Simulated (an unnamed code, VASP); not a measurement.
Two plane-wave programs on Ca

The input INCAR:

```
SYSTEM = Ca
PREC = Accurate ; ENCUT = 520
EDIFF = 1E-6 ; ISMEAR = -1
SIGMA = 0.1 ; LREAL = .False.
LASPH = .True. ; NELM = 60
ALGO = Normal ; ISIF = 2
LWAVE = .False. ; LCHARG = .False.
GGA = PS ; NBANDS = 22
```

The input KPOINTS:

```
Automatic mesh
0
Gamma
  7 7 10
  0 0 0
```

POSCAR

```
Ca
1.0
    5.9424881402      0.0000000000      0.0000000000
   -2.9712440701      5.1463456911      0.0000000000
    0.0000000000      0.0000000000      3.5470093624
Ca
3
Direct
    1.0000000000      1.0000000000      0.0000000000
    0.3333333333      0.6666666667      0.5000000000
    0.6666666667      0.3333333333      0.5000000000
```

Input for the unnamed code:

```yaml
crystal:
  lattice:
    - [5.9424881402, 0.0, 0.0]
    - [-2.9712440701, 5.1463456911, 0.0]
    - [0.0, 0.0, 3.5470093624]
  atoms:
    - { symbol: Ca, position: [1.0, 1.0, 0.0] }
    - { symbol: Ca, position: [0.3333333333, 0.6666666667, 0.5] }
    - { symbol: Ca, position: [0.6666666667, 0.3333333333, 0.5] }
hamiltonian:
  xc: pbesol
  pseudopotentials:
    kind: paw
    paw:
      Ca: "pseudopotentials/Ca.paw"
basis:
  ecutwfc: 420
  fft_grid_basis: typed
kpoints:
  mp_grid: { grid: [7, 7, 10], shift: [0, 0, 0] }
magnetization:
  spin_polarized: false
scf:
  occupations: { method: fermi_dirac, width: 0.1 }
  lower_state_search: "off"
output:
  stress: true
```

Alike in both runs: task single point; functional PBEsol; k mesh 7 × 7 × 10; occupations fermi-dirac, width 0.1 eV; no spin polarisation.

|  | VASP | unnamed code |
| --- | --- | --- |
| version | VASP 6.6.1 | unnamed code |
| potentials or method | VASP PAW PBE potentials, release 64 (Ca_sv) | plane waves (420 eV) with PAW, scalar-relativistic |
| plane-wave cutoff (eV) | 520 | 420 |
| valence electrons in the cell | 30 | 30 |

```csv
,VASP,unnamed code,unnamed code less VASP
pressure (GPa),2.7,2.7,0.00
"traceless stress, the component that is largest in VASP (GPa)",-0.17,-0.17,+0.002
```

VASP's potentials were made for PBE, not for PBEsol, and the unnamed code warns of the same on its side.
